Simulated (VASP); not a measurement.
# Ir (Fm-3m) in VASP: further runs

Ir is run at these levels: PBEsol; tasks: single point, relaxation of cell and atoms.

All numbers are computed with VASP 6.6.1; they aren't measurements. Logs are shortened: lines on timing, memory, paths and dates and some standing lists are left out, and cuts for length are marked.

## 1. The cell of the first run

The structure is cubic, space group Fm-3m (No. 225). Conventional cell: a = 3.762 Å, b = 3.762 Å, c = 3.762 Å, α = 90.00°, β = 90.00°, γ = 90.00°. Ir (site symmetry m-3m) has 12 Ir at 2.66 Å within 3.5 Å.

## 2. Single point, PBEsol

INCAR reads:

```
SYSTEM = Ir
ALGO     = Normal         ! electronic algorithm
EDIFF    = 1E-6           ! SCF threshold, eV
ENCUT    = 500            ! plane-wave cutoff, eV
GGA      = PS             ! functional
GGA_COMPAT= .False.      
ISIF     = 2              ! what is computed and relaxed
ISMEAR   = 0              ! smearing method
LASPH    = .True.         ! aspherical terms in the spheres
LCHARG   = .False.        ! write CHGCAR
LREAL    = .False.        ! projectors in reciprocal space
LWAVE    = .False.        ! write WAVECAR
NBANDS   = 10             ! bands
NELM     = 120            ! most SCF steps
PREC     = Accurate       ! precision mode
SIGMA    = 0.1            ! smearing width, eV
```

KPOINTS reads:

```
k-points
0
Gamma
  8 8 8
  0 0 0
```

POSCAR reads:

```
Ir
1.0
    0.0000000000      1.8809419538      1.8809419538
    1.8809419538      0.0000000000      1.8809419538
    1.8809419538      1.8809419538      0.0000000000
Ir
1
Direct
    0.0000000000      0.0000000000      0.0000000000
```

Potentials or basis: VASP PAW PBE potentials, release 64 (Ir).

Launch:

```bash
$ cat potpaw_PBE.64/Ir/POTCAR > POTCAR
$ mpirun -np 1 vasp_std > vasp.out
```

OUTCAR:

```text
SYSTEM = Ir
   EDIFF = 1E-6
   ENCUT = 500
   GGA = PS
   ISIF = 2
   ISMEAR = 0
   LASPH = .True.
   LREAL = .False.
   NELM = 120
   PREC = Accurate

 ion  position               nearest neighbor table
   1  0.000  0.000  0.000-

  LATTYP: Found a face centered cubic cell.
 ALAT       =     3.7618839076

  Lattice vectors:

 A1 = (   0.0000000000,   1.8809419538,   1.8809419538)
 A2 = (   1.8809419538,   0.0000000000,   1.8809419538)
 A3 = (   1.8809419538,   1.8809419538,   0.0000000000)

Analysis of symmetry for initial positions (statically):
[... 5 lines left out ...]
 face centered cubic supercell.

 Subroutine GETGRP returns: Found 48 space group operations
 (whereof 48 operations were pure point group operations)
 out of a pool of 48 trial point group operations.

The static configuration has the point symmetry O_h .

Analysis of symmetry for dynamics (positions and initial velocities):
[... 5 lines left out ...]
 face centered cubic supercell.

 Subroutine GETGRP returns: Found 48 space group operations
 (whereof 48 operations were pure point group operations)
 out of a pool of 48 trial point group operations.

The dynamic configuration has the point symmetry O_h .

 Subroutine INISYM returns: Found 48 space group operations
 (whereof 48 operations are pure point group operations),
 and found     1 'primitive' translations

----------------------------------------------------------------------------------------

                                     Primitive cell

  volume of cell :      13.3093

  direct lattice vectors                    reciprocal lattice vectors
     0.000000000  1.880941954  1.880941954    -0.265824258  0.265824258  0.265824258
     1.880941954  0.000000000  1.880941954     0.265824258 -0.265824258  0.265824258
     1.880941954  1.880941954  0.000000000     0.265824258  0.265824258 -0.265824258

  length of vectors
     2.660053621  2.660053621  2.660053621     0.460421121  0.460421121  0.460421121

  position of ions in fractional coordinates (direct lattice)
     0.000000000  0.000000000  0.000000000

  ion indices of the primitive-cell ions
   primitive index   ion index
                 1           1

----------------------------------------------------------------------------------------

 KPOINTS: k-points

Automatic generation of k-mesh.
 Grid dimensions read from file:
 generate k-points for:    8    8    8

 Generating k-lattice:

  Cartesian coordinates                     Fractional coordinates (reciprocal lattice)
    -0.033228032  0.033228032  0.033228032     0.125000000  0.000000000  0.000000000
     0.033228032 -0.033228032  0.033228032     0.000000000  0.125000000  0.000000000
     0.033228032  0.033228032 -0.033228032     0.000000000  0.000000000  0.125000000

  Length of vectors
     0.057552640  0.057552640  0.057552640

  Shift w.r.t. Gamma in fractional coordinates (k-lattice)
     0.000000000  0.000000000  0.000000000

 Subroutine IBZKPT returns following result:
 ===========================================

 Found     29 irreducible k-points:

 Following reciprocal coordinates:
            Coordinates               Weight
  0.000000  0.000000  0.000000      1.000000
  0.125000  0.000000  0.000000      8.000000
  0.250000  0.000000  0.000000      8.000000
  0.375000  0.000000  0.000000      8.000000
  0.500000  0.000000  0.000000      4.000000
  0.125000  0.125000  0.000000      6.000000
[... 16 lines left out ...]
  0.500000  0.250000  0.125000     48.000000
 -0.375000  0.250000  0.125000     24.000000
 [... further k-points ...]
   k-points           NKPTS =     29   k-points in BZ     NKDIM =     29   number of bands    NBANDS=     10
   number of dos      NEDOS =    301   number of ions     NIONS =      1
   total plane-waves  NPLWV =   8000
   dimension x,y,z NGX =    20 NGY =   20 NGZ =   20
   dimension x,y,z NGXF=    40 NGYF=   40 NGZF=   40
   ions per type =               1
   NGX,Y,Z   is equivalent  to a cutoff of  12.50, 12.50, 12.50 a.u.
   NGXF,Y,Z  is equivalent  to a cutoff of  25.00, 25.00, 25.00 a.u.
 SYSTEM =  Ir
   PREC   = accura    normal or accurate (medium, high low for compatibility)
   ISTART =      0    job   : 0-new  1-cont  2-samecut
   ICHARG =      2    charge: 1-file 2-atom 10-const
   ISPIN  =      1    spin polarized calculation?
   LNONCOLLINEAR =      F non collinear calculations
   LSORBIT =      F    spin-orbit coupling
   LASPH  =      T    aspherical Exc in radial PAW
   ENCUT  =  500.0 eV  36.75 Ry    6.06 a.u.   4.85  4.85  4.85*2*pi/ulx,y,z
   NELM   =    120;   NELMIN=  2; NELMDL= -5     # of ELM steps
   EDIFF  = 0.1E-05   stopping-criterion for ELM
   LREAL  =      F    real-space projection
   EDIFFG = 0.1E-04   stopping-criterion for IOM
   NSW    =      0    number of steps for IOM
   IBRION =     -1    ionic relax: 0-MD 1-quasi-New 2-CG
   NFREE  =      0    steps in history (QN), initial steepest desc. (CG)
   ISIF   =      2    stress and relaxation
   ISYM   =      2    0-nonsym 1-usesym 2-fastsym
   POTIM  = 0.5000    time-step for ionic-motion
   TEBEG  =    0.0;   TEEND  =   0.0 temperature during run
   PSTRESS=    0.0 pullay stress
   NELECT =       9.0000    total number of electrons
   NUPDOWN=      -1.0000    fix difference up-down
   EMIN   =  10.00;   EMAX   =-10.00  energy-range for DOS
   EFERMI =   0.00;   METHOD = LEGACY
   ISMEAR =     0;   SIGMA  =   0.10  broadening in eV -4-tet -1-fermi 0-gaus
   EFERMI_NEDOS =   21; number of points for ismear=-14 and -15
   IALGO  =     38    algorithm
   IMIX   =      4    mixing-type and parameters
     AMIX     =   0.40;   BMIX     =  1.00
     AMIX_MAG =   1.60;   BMIX_MAG =  1.00
  volume/ion in A,a.u.               =      13.31        89.82
  Fermi-wavevector in a.u.,A,eV,Ry     =   1.436934  2.715412 28.093044  2.064780
  Thomas-Fermi vector in A             =   2.556068
   LORBIT       =      0    0 simple, 1 ext, 2 COOP (PROOUT), +10 PAW based schemes
   GGA     = PS    functional components
   LHFCALC =     F    Hartree Fock is set to
   AEXX    =    0.0000 exact exchange contribution
   IVDW    =     0    specifies the selected vdW correction
   LEPSILON=     F    determine dielectric tensor
   LRPA    =     F    only Hartree local field effects (RPA)
 non-spin polarized calculation
 Gauss-broadening in eV      SIGMA  =   0.10
  energy-cutoff  :      500.00
  volume of cell :       13.31
 maximum number of plane-waves:       346
   NGX =  9   NGY =  9   NGZ =  9

 number of electron       9.0000000 magnetization

 Free energy of the ion-electron system (eV)
  ---------------------------------------------------
  ext. energy  EPLUGINS =         0.00000000
  ---------------------------------------------------
  free energy    TOTEN  =        -9.67998269 eV

  energy without entropy =       -9.67151266  energy(sigma->0) =       -9.67574767

 E-fermi :  11.4047     XC(G=0): -14.4612

 val. band max:       11.3602183263   @ k =  -0.3750   0.1250   0.0000
 cond. band min:      11.4309246282   @ k =  -0.3750   0.2500   0.0000
 fundamental gap:      0.0707063019
 Fermi energy:        11.4047281247

 k-point     1 :       0.0000    0.0000    0.0000
  band No.  band energies     occupation
      1      -0.5239      2.00000
      2       7.0561      2.00000
      3       7.0561      2.00000
      4       7.0561      2.00000
      5      10.0631      2.00000
      6      10.0631      2.00000
      7      25.5037      0.00000
      8      31.4747      0.00000
      9      31.4747      0.00000
     10      31.4747      0.00000

 k-point     2 :       0.1250    0.0000    0.0000
  band No.  band energies     occupation
      1       0.1927      2.00000
      2       6.6995      2.00000
      3       7.3455      2.00000
      4       7.3455      2.00000
      5       9.8963      2.00000
      6       9.8963      2.00000
      7      26.7164      0.00000
      8      28.8341      0.00000
      9      32.6966      0.00000
     10      32.6966      0.00000

 k-point     3 :       0.2500    0.0000    0.0000
  band No.  band energies     occupation
      1       1.7921      2.00000
      2       6.5071      2.00000
      3       7.5455      2.00000
      4       7.5455      2.00000
      5      10.2385      2.00000
      6      10.2385      2.00000
      7      25.3116      0.00000
      8      28.4705      0.00000
      9      35.7481      0.00000
     10      35.7484      0.00000

 k-point     4 :       0.3750    0.0000    0.0000
  band No.  band energies     occupation
      1       2.5283      2.00000
      2       7.1611      2.00000
      3       7.1611      2.00000
      4       8.3740      2.00000
      5      11.5838      0.01135
      6      11.5838      0.01135
      7      21.7815      0.00000
      8      26.1829      0.00000
      9      33.4625      0.00000
     10      33.4625      0.00000

 k-point     5 :       0.5000    0.0000    0.0000
  band No.  band energies     occupation
      1       2.5223      2.00000
      2       6.9468      2.00000
      3       6.9468      2.00000
      4      10.3739      2.00000
      5      12.3689      0.00000
      6      12.3689      0.00000
      7      19.2262      0.00000
      8      25.0626      0.00000
      9      31.6301      0.00000
     10      31.6301      0.00000

 k-point     6 :       0.1250    0.1250    0.0000
  band No.  band energies     occupation
      1       0.4379      2.00000
      2       6.3282      2.00000
      3       7.6269      2.00000
      4       7.6269      2.00000
      5       9.2132      2.00000
      6      10.3585      2.00000
      7      27.2036      0.00000
      8      29.8524      0.00000
      9      31.8216      0.00000
     10      31.8216      0.00000
[... 183 lines left out ...]
 k-point    21 :       0.5000    0.5000    0.0000
  band No.  band energies     occupation
      1       2.6711      2.00000
      2       3.2689      2.00000
      3      12.3595      0.00000
      4      12.9884      0.00000
      5      13.0039      0.00000
      6      13.0039      0.00000
      7      22.6899      0.00000
      8      23.3027      0.00000
      9      23.3027      0.00000
     10      33.3862      0.00000

 k-point    22 :       0.3750    0.2500    0.1250
  band No.  band energies     occupation
      1       3.2717      2.00000
      2       5.2423      2.00000
      3       6.9548      2.00000
      4       9.2720      2.00000
      5       9.3586      2.00000
      6      12.2378      0.00000
      7      26.1328      0.00000
      8      29.1266      0.00000
      9      30.3979      0.00000
     10      32.2584      0.00000

 k-point    23 :       0.5000    0.2500    0.1250
  band No.  band energies     occupation
      1       4.1081      2.00000
      2       5.8442      2.00000
      3       6.2934      2.00000
      4       8.8453      2.00000
      5      11.1756      1.99880
      6      14.4758      0.00000
      7      22.1049      0.00000
      8      27.4843      0.00000
      9      28.5287      0.00000
     10      33.5018      0.00000

 k-point    24 :      -0.3750    0.2500    0.1250
  band No.  band energies     occupation
      1       4.1116      2.00000
      2       5.5675      2.00000
      3       7.3772      2.00000
      4       8.4948      2.00000
      5      11.9963      0.00000
      6      16.8080      0.00000
      7      18.4982      0.00000
      8      27.4604      0.00000
      9      27.9692      0.00000
     10      31.6571      0.00000

 [... further k-points ...]
[... 5 lines left out ...]
  --------------------------------------------------------------------------------------
  -------------------------------------------------------------------------------------
  Total        2.2531865      2.2531865      2.2531865     -0.0000000      0.0000000     -0.0000000
  in kB      271.2386288    271.2386288    271.2386288     -0.0000000      0.0000000     -0.0000000
  external PRESSURE =     271.2386288 kB  Pullay stress =       0.0000000 kB

 VOLUME and BASIS-vectors are now :
 -----------------------------------------------------------------------------
  energy-cutoff  :      500.00
  volume of cell :       13.31
      direct lattice vectors                 reciprocal lattice vectors
     0.000000000  1.880941954  1.880941954    -0.265824258  0.265824258  0.265824258
     1.880941954  0.000000000  1.880941954     0.265824258 -0.265824258  0.265824258
     1.880941954  1.880941954  0.000000000     0.265824258  0.265824258 -0.265824258

 POSITION                                       TOTAL-FORCE (eV/Angst)
 -----------------------------------------------------------------------------------
      0.00000      0.00000      0.00000         0.000000     -0.000000      0.000000
 -----------------------------------------------------------------------------------
    total drift:                                0.000000      0.000000     -0.000000

  FREE ENERGIE OF THE ION-ELECTRON SYSTEM (eV)
  ---------------------------------------------------
  free  energy   TOTEN  =        -9.6799826854 eV

  energy  without entropy=       -9.6715126590  energy(sigma->0) =       -9.67574767
```

Run time: 7.3 s. Hardware: 1 thread of Intel Xeon 8259CL, shared host; peak memory 0.13 GiB.

Results:

| Quantity | Value |
| --- | --- |
| Free energy | -9.6800 eV |
| Pressure | 27.1 GPa |

Caveat: the k points lie up to 0.36 Å⁻¹ apart; the PAW data sets were made with another functional, which shifts forces and pressure a little; spin-orbit coupling is left out, which moves the levels of the heavy elements.

## 3. Single point, PBEsol

This run uses another cell than the first one, of 14.07 Å³/atom, 1.057 times its volume.

INCAR reads:

```
SYSTEM = Ir
PREC = Accurate
ENCUT = 500
EDIFF = 1E-6
ISMEAR = 0
SIGMA = 0.1
LREAL = .FALSE.
LASPH = .TRUE.
NELM = 120
ALGO = Normal
ISIF = 2
LWAVE = .FALSE.
LCHARG = .FALSE.
GGA = PS
NBANDS = 10
GGA_COMPAT = .FALSE.
```

KPOINTS reads:

```
regular mesh
0
G
  10 10 10
  0 0 0
```

POSCAR reads:

```
Ir
1.0
    0.0000000000      1.9158998011      1.9158998011
    1.9158998011      0.0000000000      1.9158998011
    1.9158998011      1.9158998011      0.0000000000
Ir
1
Direct
    0.0000000000      0.0000000000      0.0000000000
```

Potentials or basis: VASP PAW PBE potentials, release 64 (Ir).

Launch:

```bash
$ cat potpaw_PBE.64/Ir/POTCAR > POTCAR
$ mpirun -np 1 vasp_std > vasp.out
```

It took 8.6 s on 1 thread of Intel Xeon 8259CL, shared host; peak memory 0.13 GiB.

The run converged. Its results:

| Item | Value |
| --- | --- |
| Free energy | -9.8261 eV |
| Pressure | 0.6 GPa |

Levels at points of the mesh, in eV from the Fermi level:
| k point | band 2 | band 3 | band 4 | band 5 | band 6 | band 7 |
| --- | --- | --- | --- | --- | --- | --- |
| (0.00, 0.00, 0.00) | -4.02 | -4.02 | -4.02 | -1.27 | -1.27 | 14.22 |
| (0.50, 0.00, 0.00) | -4.11 | -4.11 | -0.91 | 0.84 | 0.84 | 7.21 |
| (0.50, 0.50, 0.00) | -7.51 | 0.82 | 1.41 | 1.41 | 1.57 | 10.47 |

Caveat: the PAW data sets were made with another functional, which shifts forces and pressure a little; spin-orbit coupling is left out, which moves the levels of the heavy elements.

## 4. Relaxation of cell and atoms, PBEsol

INCAR reads:

```
SYSTEM = Ir
ALGO = Normal
EDIFF = 1E-7
EDIFFG = -0.05
ENCUT = 500
GGA = PS
GGA_COMPAT = .FALSE.
IBRION = 2
ISIF = 3
ISMEAR = 0
LASPH = .TRUE.
LCHARG = .FALSE.
LREAL = .FALSE.
LWAVE = .FALSE.
NELM = 120
NELMIN = 4
NSW = 80
PREC = Accurate
SIGMA = 0.1
```

KPOINTS reads:

```
k-points
0
G
  10 10 10
  0 0 0
```

POSCAR reads:

```
Ir
1.0
    0.0000000000      1.8809419538      1.8809419538
    1.8809419538      0.0000000000      1.8809419538
    1.8809419538      1.8809419538      0.0000000000
Ir
1
Direct
    0.0000000000      0.0000000000      0.0000000000
```

Launch:

```bash
$ cat potpaw_PBE.64/Ir/POTCAR > POTCAR
$ mpirun -np 1 vasp_std > vasp.out
```

It took 25 s on 1 thread of Intel Xeon 8259CL, shared host; peak memory 0.14 GiB.

Results (log left out):

```yaml
Free_energy: -9.8255 eV
Relaxed_volume: 14.09 Å³/atom
Relaxed_cell: a = 2.711 Å, b = 2.711 Å, c = 2.711 Å, α = 60.00°, β = 60.00°, γ = 60.00°
Space_group_after_relaxing_to_0.05_Å: Fm-3m (No. 225)
Energy_gained_by_relaxing: 58.3 meV/atom
Ionic_steps: 4
Pressure_after_relaxing: -0.3 GPa
```

The path:
| step | energy change (eV) | largest force (eV/Å) | pressure (GPa) | volume (Å³) |
| --- | --- | --- | --- | --- |
| 1 | 0.0000 | 0.0000 | 25.54 | 13.31 |
| 2 | 0.6862 | 0.0000 | -49.67 | 17.83 |
| 3 | -0.0575 | 0.0000 | -2.58 | 14.18 |
| 4 | -0.0583 | 0.0000 | -0.25 | 14.09 |

Final structure:
```
CELL_PARAMETERS angstrom
0.00000 1.91718 1.91718
1.91718 0.00000 1.91718
1.91718 1.91718 0.00000
ATOMIC_POSITIONS crystal
Ir 0.00000 0.00000 0.00000
```

Levels at points of the mesh, in eV from the Fermi level:
```
           k point  band 1  band 2  band 3  band 4  band 5  band 6  band 7  band 8
(0.00, 0.00, 0.00)  -11.31   -4.01   -4.01   -4.01   -1.27   -1.27   14.23   19.83
(0.50, 0.00, 0.00)   -8.26   -4.10   -4.10   -0.91    0.83    0.83    7.19   13.76
(0.50, 0.50, 0.00)   -8.06   -7.49    0.82    1.41    1.41    1.57   10.44   11.60
```

Caveat: the PAW data sets were made with another functional, which shifts forces and pressure a little; spin-orbit coupling is left out, which moves the levels of the heavy elements.

## 5. Overview

```csv
task,cell,k mesh,gap on the mesh (eV),pressure (GPa)
single point,"a = 2.660 Å, angles 60.0°, 1 atom",8 × 8 × 8,none,27.1
single point,"a = 2.709 Å, angles 60.0°, 1 atom",10 × 10 × 10,none,0.6
relaxation of cell and atoms,"relaxed from a = 2.660 Å, angles 60.0°, 1 atom",10 × 10 × 10,none,-0.3
```

Alike in all rows: level PBEsol; potentials or basis VASP PAW PBE potentials, release 64 (Ir); no spin polarisation; cutoff (eV) 500; smearing gaussian 0.1 eV.

Caveats: some runs use coarse meshes; the PAW data sets were made with another functional, which shifts forces and pressure a little; spin-orbit coupling is left out, which moves the levels of the heavy elements.

Absolute energies hang on the potentials; compare differences alone.
